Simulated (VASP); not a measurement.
**HfN: single point with PBEsol**

Crystal: HfN.

```xyz
2
Lattice="0.0000 2.2509 2.2509 2.2509 0.0000 2.2509 2.2509 2.2509 0.0000" Properties=species:S:1:pos:R:3 pbc="T T T"
Hf    0.0000    0.0000    0.0000
N     2.2509    2.2509    2.2509
```

| Item | Value |
| --- | --- |
| Program | VASP 6.6.1 |
| Task | single point |
| Functional | PBEsol |
| Potentials or basis | VASP PAW PBE potentials, release 64 (Hf_pv, N) |
| Cutoff | 600 eV |
| k mesh | 16 × 16 × 16 |
| Occupations | gaussian, width 0.1 eV |
| Spin | non-collinear spin, zero start, spin-orbit coupling |
| Starting moments | [[0.0, 0.0, 0.0], [0.0, 0.0, 0.0]] μB |
| Dipole correction | no |
| Further INCAR settings | ALGO = Normal; EDIFF = 1e-06; NBANDS = 27 |

```
Pressure                                              : -2.1 GPa
Net moment                                            : 0.00 μB per cell
Valence electrons inside the program's atomic spheres : Hf 8.73; N 3.72
```

Moments on the atoms (μB; x, y, z):
```
Hf  0.00 0.00 0.00
N   0.00 0.00 0.00
```

Wall time 3.6 min on 1 thread of Oxide Virtual Turin-like Processor, with other jobs on the host, peak memory 0.32 GiB.

Caveat: the PAW data sets were made with another functional, which shifts forces and pressure a little.
